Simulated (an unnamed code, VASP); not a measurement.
**One calculation of Li, two programs**

INCAR

```
SYSTEM = Li
PREC = Accurate
ENCUT = 520
EDIFF = 1E-8
ISMEAR = -1
SIGMA = 0.05
LREAL = .False.
LASPH = .True.
NELM = 60
ALGO = Normal
ISIF = 2
LWAVE = .False.
LCHARG = .False.
GGA = PS
LEFG = .True.
NBANDS = 12
```

The input KPOINTS:

```
Automatic mesh
0
Gamma
  12 12 12
  0 0 0
```

File POSCAR:

```
Li
1.0
    1.5400926188      0.8891728880      7.5373702775
   -1.5400926188      0.8891728880      7.5373702775
    0.0000000000     -1.7783457762      7.5373702775
Li
3
Direct
    0.0000000000      0.0000000000      0.0000000000
    0.2220000000      0.2220000000      0.2220000000
    0.7780000000      0.7780000000      0.7780000000
```

Input for the unnamed code:

```yaml
crystal:
  lattice:
    - [1.5400926188, 0.889172888, 7.5373702775]
    - [-1.5400926188, 0.889172888, 7.5373702775]
    - [0.0, -1.7783457762, 7.5373702775]
  atoms:
    - { symbol: Li, position: [0.0, 0.0, 0.0] }
    - { symbol: Li, position: [0.222, 0.222, 0.222] }
    - { symbol: Li, position: [0.778, 0.778, 0.778] }
kpoints:
  mp_grid: { grid: [12, 12, 12] }
scf:
  occupations: { method: fermi_dirac, width: 0.05 }
hamiltonian:
  xc: pbesol
  pseudopotentials: { kind: all_electron, datasets: crystal }
output:
  forces: true
  stress: true
  eigenvalues: true
  efg: { contact_densities: true }
```

Change from the starting cell: volume scaled by 0.98, crystal datasets.

Alike in both runs: task electric field gradients; functional PBEsol; k mesh 12 × 12 × 12; occupations fermi-dirac, width 0.05 eV; no spin polarisation.

|  | VASP | unnamed code |
| --- | --- | --- |
| version | VASP 6.6.1 | unnamed code |
| potentials or method | VASP PAW PBE potentials, release 64 (Li_sv), cutoff 520 eV | all-electron PAW with datasets made for the crystal, scalar-relativistic |

VASP gave:

* rms of the force components (eV/Å): 0.005

Which values does the unnamed code return?

rms of the force components (eV/Å): 0.004.

VASP's potentials were made for PBE, not for PBEsol. Atom by atom the forces differ by 0.000 eV/Å (rms over components). The unnamed code ran all-electron here, and VASP with PAW potentials.

Noted on VASP's run: the cutoff is under 1.25 times that of the potentials, so the pressure is a little rough.

How long it took:

- unnamed code: 4.7 s of wall time on 1 thread of an Intel Xeon Platinum 8375C (Ice Lake), started by `dft run input.yaml --threads 1 --pin off --max-ram 6144MiB --backend cpu --events-out ev --progress --plain --runs-dir out`.

Each time is that of a single run on a host shared with other jobs, which can slow it. A time includes anything else that the run computed. The unnamed code was a development build.
